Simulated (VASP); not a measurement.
Input of a VASP 6.6.1 run:

Contents of INCAR:

```
SYSTEM = NbP
PREC = Accurate ; ENCUT = 520
EDIFF = 1E-6 ; ISMEAR = 0
SIGMA = 0.2 ; LREAL = .False.
LASPH = .True. ; NELM = 100
ALGO = Normal ; ISIF = 2
LWAVE = .False. ; LCHARG = .False.
GGA = PE ; NBANDS = 46
```

KPOINTS

```
Automatic mesh
0
Gamma
  9 9 2
  0 0 0
```

Contents of POSCAR:

```
NbP
1.0
    3.3144579701     -0.0000000026      0.0000000000
   -1.6572289828      2.8704048032      0.0000000000
    0.0000000000      0.0000000000     13.4454689017
Nb P
4 4
Direct
    0.0000000000      0.0000000000      0.5000000000
    0.0000000000      0.0000000000      0.0000000000
    1.0000000000      0.0000000000      0.2500000000
    1.0000000000      0.0000000000      0.7500000000
    0.3333333333      0.6666666667      0.1250000000
    0.3333333333      0.6666666667      0.6250000000
    0.6666666667      0.3333333333      0.3750000000
    0.6666666667      0.3333333333      0.8750000000
```

Potentials or basis: VASP PAW PBE potentials, release 64 (Nb_sv, P).

Run with:

```console
$ cat potpaw_PBE.64/Nb_sv/POTCAR potpaw_PBE.64/P/POTCAR > POTCAR
$ mpirun -np 1 vasp_std > vasp.out
```

Problem. Estimate the pressure.

Solution. -0.4 GPa.

Problem. Estimate the band gap on the k mesh.

Solution. Zero (bands 36 and 37 overlap by 0.38 eV).

Stress tensor (GPa, compression positive):
```
-0.21  0.00  0.00
 0.00 -0.21  0.00
 0.00  0.00 -0.68
```

Timing: the PBE single point behind this (8 atoms in its input) took 92 s of wall time on one MPI rank of Intel Xeon 6975P-C (Granite Rapids). The host was shared with other jobs, which can slow a run.
